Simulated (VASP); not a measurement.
# LiPr3N2 (P-3m1) in VASP: notebook

The runs below take LiPr3N2 through single point, with PBE.

Everything below comes from runs of VASP 6.6.1. Logs are shortened: lines on timing, memory, paths and dates and some standing lists are left out, and cuts for length are marked.

## (1) The cell of the first run

Symmetry: P-3m1, No. 164, trigonal system. The conventional cell has a = 3.644 Å, b = 3.644 Å, c = 11.870 Å, α = 90.00°, β = 90.00°, γ = 120.00°. Within 4.9 Å of Li (site symmetry -3m) lie 6 Li at 3.64 Å and 6 Pr at 3.71 Å and 6 N at 4.82 Å. Pr (site symmetry 3m) has 3 N at 2.46 Å within 3.2 Å. Pr (site symmetry -3m) has 6 N at 2.64 Å and 12 Pr at 3.56 to 3.64 Å within 3.7 Å. N (site symmetry 3m) has 6 Pr at 2.46 to 2.64 Å within 3.2 Å.

## (2) Single point, PBE (22.75 Å³/atom)

INCAR reads:

```
SYSTEM = LiPr3N2
ALGO = Normal
EDIFF = 1E-6
ENCUT = 750
GGA = PE
GGA_COMPAT = .False.
ISIF = 2
ISMEAR = 0
LASPH = .True.
LCHARG = .False.
LMAXMIX = 6
LREAL = .False.
LWAVE = .False.
NBANDS = 32
NELM = 200
PREC = Accurate
SIGMA = 0.1
```

KPOINTS reads:

```
k-points
0
Gamma
  12 12 4
  0 0 0
```

POSCAR reads:

```
LiPr3N2
1.0
    3.6437413916      0.0000000000      0.0000000000
   -1.8218706958      3.1555726100      0.0000000000
    0.0000000000      0.0000000000     11.8701849031
Li Pr N
1 3 2
Direct
    0.0000000000      0.0000000000      0.0000000000
    0.3333333333      0.6666666667      0.2577906765
    0.6666666667      0.3333333333      0.7422093235
    0.0000000000      0.0000000000      0.5000000000
    0.3333333333      0.6666666667      0.6349747907
    0.6666666667      0.3333333333      0.3650252093
```

Potentials or basis: VASP PAW PBE potentials, release 64 (Li_sv, Pr_3, N), 4f in core.

Started as:

```console
$ cat potpaw_PBE.64/Li_sv/POTCAR potpaw_PBE.64/Pr_3/POTCAR potpaw_PBE.64/N/POTCAR > POTCAR
$ mpirun -np 1 vasp_std > vasp.out
```

OUTCAR:

```text
SYSTEM = LiPr3N2
   EDIFF = 1E-6
   ENCUT = 750
   GGA = PE
   ISIF = 2
   ISMEAR = 0
   LASPH = .True.
   LREAL = .False.
   NELM = 200
   PREC = Accurate

 ion  position               nearest neighbor table
   1  0.000  0.000  0.000-
   2  0.333  0.667  0.258-   6 2.46   6 2.46   6 2.46   4 3.56   4 3.56   4 3.56
   3  0.667  0.333  0.742-   5 2.46   5 2.46   5 2.46   4 3.56   4 3.56   4 3.56
   4  0.000  0.000  0.500-   5 2.64   6 2.64   6 2.64   5 2.64   6 2.64   5 2.64   2 3.56   3 3.56
                             2 3.56   3 3.56   3 3.56   2 3.56
   5  0.333  0.667  0.635-   3 2.46   3 2.46   3 2.46   4 2.64   4 2.64   4 2.64
   6  0.667  0.333  0.365-   2 2.46   2 2.46   2 2.46   4 2.64   4 2.64   4 2.64

  LATTYP: Found a hexagonal cell.
 ALAT       =     3.6437413916
 C/A-ratio  =     3.2576913747

  Lattice vectors:

 A1 = (   3.6437413916,   0.0000000000,   0.0000000000)
 A2 = (  -1.8218706958,   3.1555726100,   0.0000000000)
 A3 = (   0.0000000000,   0.0000000000,  11.8701849031)

Analysis of symmetry for initial positions (statically):
=====================================================================
 Subroutine PRICEL returns:
 Original cell was already a primitive cell.

 Routine SETGRP: Setting up the symmetry group for a
 hexagonal supercell.

 Subroutine GETGRP returns: Found 12 space group operations
 (whereof 12 operations were pure point group operations)
 out of a pool of 24 trial point group operations.

The static configuration has the point symmetry D_3d.

Analysis of symmetry for dynamics (positions and initial velocities):
=====================================================================
 Subroutine PRICEL returns:
 Original cell was already a primitive cell.

 Routine SETGRP: Setting up the symmetry group for a
 hexagonal supercell.

 Subroutine GETGRP returns: Found 12 space group operations
 (whereof 12 operations were pure point group operations)
 out of a pool of 24 trial point group operations.

The dynamic configuration has the point symmetry D_3d.

 Subroutine INISYM returns: Found 12 space group operations
 (whereof 12 operations are pure point group operations),
 and found     1 'primitive' translations

----------------------------------------------------------------------------------------

                                     Primitive cell

  volume of cell :     136.4845

  direct lattice vectors                    reciprocal lattice vectors
[... 100 lines left out ...]
   NFREE  =      0    steps in history (QN), initial steepest desc. (CG)
   ISIF   =      2    stress and relaxation
   ISYM   =      2    0-nonsym 1-usesym 2-fastsym
   POTIM  = 0.5000    time-step for ionic-motion
   TEBEG  =    0.0;   TEEND  =   0.0 temperature during run
   PSTRESS=    0.0 pullay stress
   NELECT =      46.0000    total number of electrons
   NUPDOWN=      -1.0000    fix difference up-down
   EMIN   =  10.00;   EMAX   =-10.00  energy-range for DOS
   EFERMI =   0.00;   METHOD = LEGACY
   ISMEAR =     0;   SIGMA  =   0.10  broadening in eV -4-tet -1-fermi 0-gaus
   EFERMI_NEDOS =   21; number of points for ismear=-14 and -15
   IALGO  =     38    algorithm
   IMIX   =      4    mixing-type and parameters
     AMIX     =   0.40;   BMIX     =  1.00
     AMIX_MAG =   1.60;   BMIX_MAG =  1.00
  volume/ion in A,a.u.               =      22.75       153.51
  Fermi-wavevector in a.u.,A,eV,Ry     =   1.139287  2.152940 17.660012  1.297974
  Thomas-Fermi vector in A             =   2.275990
   LORBIT       =      0    0 simple, 1 ext, 2 COOP (PROOUT), +10 PAW based schemes
   GGA     = PE    functional components
   LHFCALC =     F    Hartree Fock is set to
   AEXX    =    0.0000 exact exchange contribution
   IVDW    =     0    specifies the selected vdW correction
   LEPSILON=     F    determine dielectric tensor
   LRPA    =     F    only Hartree local field effects (RPA)
 non-spin polarized calculation
 Gauss-broadening in eV      SIGMA  =   0.10
  energy-cutoff  :      750.00
  volume of cell :      136.48
 maximum number of plane-waves:      6390
 NGX is ok and might be reduce to    36
   NGX = 17   NGY = 17   NGZ = 53

 number of electron      45.9999999 magnetization

 Free energy of the ion-electron system (eV)
  ---------------------------------------------------
  ext. energy  EPLUGINS =         0.00000000
  ---------------------------------------------------
  free energy    TOTEN  =       -37.71797630 eV

  energy without entropy =      -37.69432422  energy(sigma->0) =      -37.70615026

 E-fermi :   3.6291     XC(G=0):  -9.4857

 val. band max:        3.6269465420   @ k =   0.1667   0.0833   0.2500
 cond. band min:       3.6357381929   @ k =   0.1667   0.0833   0.5000
 fundamental gap:      0.0087916509
 Fermi energy:         3.6290808935

 k-point     1 :       0.0000    0.0000    0.0000
  band No.  band energies     occupation
      1     -43.1263      2.00000
      2     -32.8104      2.00000
      3     -32.7991      2.00000
      4     -32.1836      2.00000
      5     -15.6865      2.00000
      6     -15.1694      2.00000
[... 829 lines left out ...]
     31       6.8765      0.00000
     32       7.0600      0.00000

 [... further k-points ...]

------------------------ aborting loop because EDIFF is reached ----------------------------------------

  FORCE on cell =-STRESS in cart. coord.  units (eV):
  Direction    XX          YY          ZZ          XY          YZ          ZX
  --------------------------------------------------------------------------------------
  -------------------------------------------------------------------------------------
  Total        0.8982181      0.8982181      0.9519241      0.0000000      0.0000000      0.0000000
  in kB       10.5440913     10.5440913     11.1745412      0.0000000      0.0000000      0.0000000
  external PRESSURE =      10.7542413 kB  Pullay stress =       0.0000000 kB

 VOLUME and BASIS-vectors are now :
 -----------------------------------------------------------------------------
  energy-cutoff  :      750.00
  volume of cell :      136.48
      direct lattice vectors                 reciprocal lattice vectors
     3.643741392  0.000000000  0.000000000     0.274443187  0.158449848  0.000000000
    -1.821870696  3.155572610  0.000000000     0.000000000  0.316899696  0.000000000
     0.000000000  0.000000000 11.870184903     0.000000000  0.000000000  0.084244686

 POSITION                                       TOTAL-FORCE (eV/Angst)
 -----------------------------------------------------------------------------------
      0.00000      0.00000      0.00000         0.000000      0.000000      0.000000
     -0.00000      2.10372      3.06002        -0.000000      0.000000      0.006710
      1.82187      1.05186      8.81016         0.000000     -0.000000     -0.006710
      0.00000      0.00000      5.93509         0.000000      0.000000      0.000000
     -0.00000      2.10372      7.53727        -0.000000      0.000000      0.009296
      1.82187      1.05186      4.33292         0.000000     -0.000000     -0.009296
 -----------------------------------------------------------------------------------
    total drift:                                0.000000      0.000000      0.000000

  FREE ENERGIE OF THE ION-ELECTRON SYSTEM (eV)
  ---------------------------------------------------
  free  energy   TOTEN  =       -37.7179763020 eV

  energy  without entropy=      -37.6943242152  energy(sigma->0) =      -37.70615026
```

stdout:

```text
POSCAR found type information on POSCAR LiPrN
 POSCAR found :  3 types and       6 ions
 scaLAPACK will be used
 LDA part: xc-table for (Slater+PW92), standard interpolation
 POSCAR, INCAR and KPOINTS ok, starting setup
 FFT: planning ... GRIDC
 FFT: planning ... GRID_SOFT
 FFT: planning ... GRID
 WAVECAR not read
 entering main loop
```

It took 6.4 min on 1 thread of AMD EPYC 9R45 (Zen 5), shared host; peak memory 0.62 GiB.

Results:

* Free energy: -37.7180 eV
* Pressure: 1.1 GPa
* Largest force: 0.009 eV/Å
* Band gap on the k mesh: zero (bands 23 and 24 overlap by 0.56 eV)

Forces in eV/Å, atoms in the order of the input:
```
Li   0.000  0.000  0.000
Pr   0.000  0.000  0.007
Pr   0.000  0.000 -0.007
Pr   0.000  0.000  0.000
N    0.000  0.000  0.009
N    0.000  0.000 -0.009
```

Caveat: spin-orbit coupling is left out, which moves the levels of the heavy elements; the 4f electrons are frozen in the core, so they carry no moment and show no levels; the run has no spin polarisation. Spin polarisation is off, so any magnetic state and its effect on volume and gap are missing.

## (3) Single point, PBE

This run uses another cell than the first one, of 23.45 Å³/atom.

INCAR reads:

```
PREC = Accurate
ENCUT = 750
EDIFF = 1E-6
ISMEAR = 0
SIGMA = 0.1
LREAL = False
LASPH = True
NELM = 200
ALGO = Normal
ISIF = 2
LWAVE = False
LCHARG = False
GGA = PE
NBANDS = 32
GGA_COMPAT = False
LMAXMIX = 6
```

KPOINTS reads:

```
regular mesh
0
Gamma
  12 12 4
```

POSCAR reads:

```
LiPr3N2
1.0
    3.6647409149      0.0000000000      0.0000000000
   -1.8323704574      3.1737587306      0.0000000000
    0.0000000000      0.0000000000     12.0974626022
Li Pr N
1 3 2
Direct
    0.0000000000      0.0000000000      0.0000000000
    0.3333333333      0.6666666667      0.2624275591
    0.6666666667      0.3333333333      0.7375724409
    0.0000000000      0.0000000000      0.5000000000
    0.3333333333      0.6666666667      0.6329563057
    0.6666666667      0.3333333333      0.3670436943
```

Potentials or basis: VASP PAW PBE potentials, release 64 (Li_sv, Pr_3, N), 4f in core.

Started as:

```console
$ cat potpaw_PBE.64/Li_sv/POTCAR potpaw_PBE.64/Pr_3/POTCAR potpaw_PBE.64/N/POTCAR > POTCAR
$ mpirun -np 1 vasp_std > vasp.out
```

Wall time 6.9 min (1 thread of AMD EPYC 9R45 (Zen 5), shared host); peak memory 0.65 GiB.

Results (log left out):

```yaml
Free_energy: -37.7335 eV
Pressure: -0.1 GPa
Largest_force: 0.011 eV/Å
Band_gap_on_the_k_mesh: zero (bands 23 and 24 overlap by 0.64 eV)
```

Forces on the atoms (eV/Å):
```
Li   0.000  0.000  0.000
Pr   0.000  0.000  0.008
Pr   0.000  0.000 -0.008
Pr   0.000  0.000  0.000
N    0.000  0.000  0.011
N    0.000  0.000 -0.011
```

Levels at points of the mesh, in eV from the Fermi level:
| k point | band 21 | band 22 | band 23 | band 24 | band 25 | band 26 |
| --- | --- | --- | --- | --- | --- | --- |
| (0.00, 0.00, 0.00) | -2.84 | -2.42 | -0.77 | 0.67 | 1.41 | 1.41 |
| (0.50, 0.00, 0.00) | -2.38 | -1.32 | 0.10 | 0.17 | 0.66 | 1.00 |
| (0.00, 0.00, 0.50) | -2.84 | -2.25 | -1.10 | 1.06 | 1.41 | 1.41 |
| (0.50, 0.00, 0.50) | -2.37 | -1.30 | 0.06 | 0.10 | 0.65 | 1.00 |

Caveat: spin-orbit coupling is left out, which moves the levels of the heavy elements; the 4f electrons are frozen in the core, so they carry no moment and show no levels; the run has no spin polarisation. With open d or f shells a metallic result of PBE can be an artefact of self-interaction; +U or a hybrid may open a gap.

## (4) Single point, PBE

This run uses another cell than the first one, of 23.45 Å³/atom.

INCAR reads:

```
SYSTEM = LiPr3N2
ALGO = Normal
EDIFF = 1E-6
ENCUT = 750
GGA = PE
GGA_COMPAT = .False.
ISIF = 2
ISMEAR = 0
LASPH = .True.
LCHARG = .True.
LELF = .True.
LMAXMIX = 6
LREAL = .False.
LVHAR = .True.
LWAVE = .False.
NBANDS = 32
NELM = 200
PREC = Accurate
SIGMA = 0.1
```

KPOINTS reads:

```
k-points
0
Gamma
  12 12 4
  0 0 0
```

POSCAR reads:

```
LiPr3N2
1.0
    3.6644195684      0.0000000000      0.0000000000
   -1.8322097842      3.1734804364      0.0000000000
    0.0000000000      0.0000000000     12.0984191221
Li Pr N
1 3 2
Direct
    0.0000000000      0.0000000000      0.0000000000
    0.3333333333      0.6666666667      0.2624377229
    0.6666666667      0.3333333333      0.7375622771
    0.0000000000      0.0000000000      0.5000000000
    0.3333333333      0.6666666667      0.6329558806
    0.6666666667      0.3333333333      0.3670441194
```

Potentials or basis: VASP PAW PBE potentials, release 64 (Li_sv, Pr_3, N), 4f in core.

Started as:

```console
$ cat potpaw_PBE.64/Li_sv/POTCAR potpaw_PBE.64/Pr_3/POTCAR potpaw_PBE.64/N/POTCAR > POTCAR
$ mpirun -np 1 vasp_std > vasp.out
```

OUTCAR:

```text
SYSTEM = LiPr3N2
   EDIFF = 1E-6
   ENCUT = 750
   GGA = PE
   ISIF = 2
   ISMEAR = 0
   LASPH = .True.
   LREAL = .False.
   NELM = 200
   PREC = Accurate

 ion  position               nearest neighbor table
   1  0.000  0.000  0.000-
   2  0.333  0.667  0.262-   6 2.47   6 2.47   6 2.47   4 3.57   4 3.57   4 3.57
   3  0.667  0.333  0.738-   5 2.47   5 2.47   5 2.47   4 3.57   4 3.57   4 3.57
   4  0.000  0.000  0.500-   5 2.66   6 2.66   6 2.66   5 2.66   6 2.66   5 2.66   2 3.57   3 3.57
                             2 3.57   3 3.57   3 3.57   2 3.57
   5  0.333  0.667  0.633-   3 2.47   3 2.47   3 2.47   4 2.66   4 2.66   4 2.66
   6  0.667  0.333  0.367-   2 2.47   2 2.47   2 2.47   4 2.66   4 2.66   4 2.66

  LATTYP: Found a hexagonal cell.
 ALAT       =     3.6644195684
 C/A-ratio  =     3.3015922157

  Lattice vectors:

 A1 = (   3.6644195684,   0.0000000000,   0.0000000000)
 A2 = (  -1.8322097842,   3.1734804364,   0.0000000000)
 A3 = (   0.0000000000,   0.0000000000,  12.0984191221)

Analysis of symmetry for initial positions (statically):
=====================================================================
 Subroutine PRICEL returns:
 Original cell was already a primitive cell.

 Routine SETGRP: Setting up the symmetry group for a
 hexagonal supercell.

 Subroutine GETGRP returns: Found 12 space group operations
 (whereof 12 operations were pure point group operations)
 out of a pool of 24 trial point group operations.

The static configuration has the point symmetry D_3d.

Analysis of symmetry for dynamics (positions and initial velocities):
=====================================================================
 Subroutine PRICEL returns:
 Original cell was already a primitive cell.

 Routine SETGRP: Setting up the symmetry group for a
 hexagonal supercell.

 Subroutine GETGRP returns: Found 12 space group operations
 (whereof 12 operations were pure point group operations)
 out of a pool of 24 trial point group operations.

The dynamic configuration has the point symmetry D_3d.

[... 130 lines left out ...]
   LORBIT       =      0    0 simple, 1 ext, 2 COOP (PROOUT), +10 PAW based schemes
   GGA     = PE    functional components
   LHFCALC =     F    Hartree Fock is set to
   AEXX    =    0.0000 exact exchange contribution
   IVDW    =     0    specifies the selected vdW correction
   LEPSILON=     F    determine dielectric tensor
   LRPA    =     F    only Hartree local field effects (RPA)
 non-spin polarized calculation
 Gauss-broadening in eV      SIGMA  =   0.10
  energy-cutoff  :      750.00
  volume of cell :      140.69
 maximum number of plane-waves:      6578
 NGX is ok and might be reduce to    36
   NGX = 17   NGY = 17   NGZ = 55

 number of electron      46.0000000 magnetization

 Free energy of the ion-electron system (eV)
  ---------------------------------------------------
  ext. energy  EPLUGINS =         0.00000000
  ---------------------------------------------------
  free energy    TOTEN  =       -37.73346346 eV

  energy without entropy =      -37.71120548  energy(sigma->0) =      -37.72233447

 E-fermi :   3.4573     XC(G=0):  -9.3440

 val. band max:        3.4510996926   @ k =   0.1667   0.0833   0.2500
 cond. band min:       3.4635939519   @ k =   0.0000   0.3333   0.2500
 fundamental gap:      0.0124942593
 Fermi energy:         3.4573092806

 k-point     1 :       0.0000    0.0000    0.0000
  band No.  band energies     occupation
      1     -43.3954      2.00000
      2     -33.0176      2.00000
      3     -33.0067      2.00000
      4     -32.4015      2.00000
      5     -15.8534      2.00000
      6     -15.3556      2.00000
[... 829 lines left out ...]
     31       6.6566      0.00000
     32       6.7803      0.00000

 [... further k-points ...]

------------------------ aborting loop because EDIFF is reached ----------------------------------------

  FORCE on cell =-STRESS in cart. coord.  units (eV):
  Direction    XX          YY          ZZ          XY          YZ          ZX
  --------------------------------------------------------------------------------------
  -------------------------------------------------------------------------------------
  Total       -0.0734644     -0.0734644     -0.0371441      0.0000000      0.0000000      0.0000000
  in kB       -0.8366005     -0.8366005     -0.4229911      0.0000000      0.0000000      0.0000000
  external PRESSURE =      -0.6987307 kB  Pullay stress =       0.0000000 kB

 VOLUME and BASIS-vectors are now :
 -----------------------------------------------------------------------------
  energy-cutoff  :      750.00
  volume of cell :      140.69
      direct lattice vectors                 reciprocal lattice vectors
     3.664419568  0.000000000  0.000000000     0.272894515  0.157555722  0.000000000
    -1.832209784  3.173480436  0.000000000     0.000000000  0.315111443  0.000000000
     0.000000000  0.000000000 12.098419122     0.000000000  0.000000000  0.082655427

 POSITION                                       TOTAL-FORCE (eV/Angst)
 -----------------------------------------------------------------------------------
      0.00000      0.00000      0.00000         0.000000      0.000000      0.000000
     -0.00000      2.11565      3.17508        -0.000000      0.000000      0.007231
      1.83221      1.05783      8.92334         0.000000     -0.000000     -0.007231
      0.00000      0.00000      6.04921         0.000000      0.000000      0.000000
     -0.00000      2.11565      7.65777         0.000000      0.000000      0.010260
      1.83221      1.05783      4.44065        -0.000000      0.000000     -0.010260
 -----------------------------------------------------------------------------------
    total drift:                               -0.000000      0.000000     -0.000000

  FREE ENERGIE OF THE ION-ELECTRON SYSTEM (eV)
  ---------------------------------------------------
  free  energy   TOTEN  =       -37.7334634637 eV

  energy  without entropy=      -37.7112054765  energy(sigma->0) =      -37.72233447
```

Wall time 6.9 min (1 thread of AMD EPYC 9R45 (Zen 5), shared host); peak memory 0.65 GiB.

What came out:

```
Free energy            : -37.7335 eV
Pressure               : -0.1 GPa
Largest force          : 0.010 eV/Å
Band gap on the k mesh : zero (bands 23 and 24 overlap by 0.64 eV)
```

Forces in eV/Å, atoms in the order of the input:
```
Li   0.000  0.000  0.000
Pr   0.000  0.000  0.007
Pr   0.000  0.000 -0.007
Pr   0.000  0.000  0.000
N    0.000  0.000  0.010
N    0.000  0.000 -0.010
```

Caveat: spin-orbit coupling is left out, which moves the levels of the heavy elements; the 4f electrons are frozen in the core, so they carry no moment and show no levels; the run has no spin polarisation. With open d or f shells a metallic result of PBE can be an artefact of self-interaction; +U or a hybrid may open a gap.

(Part 1 of 2 ends here.)
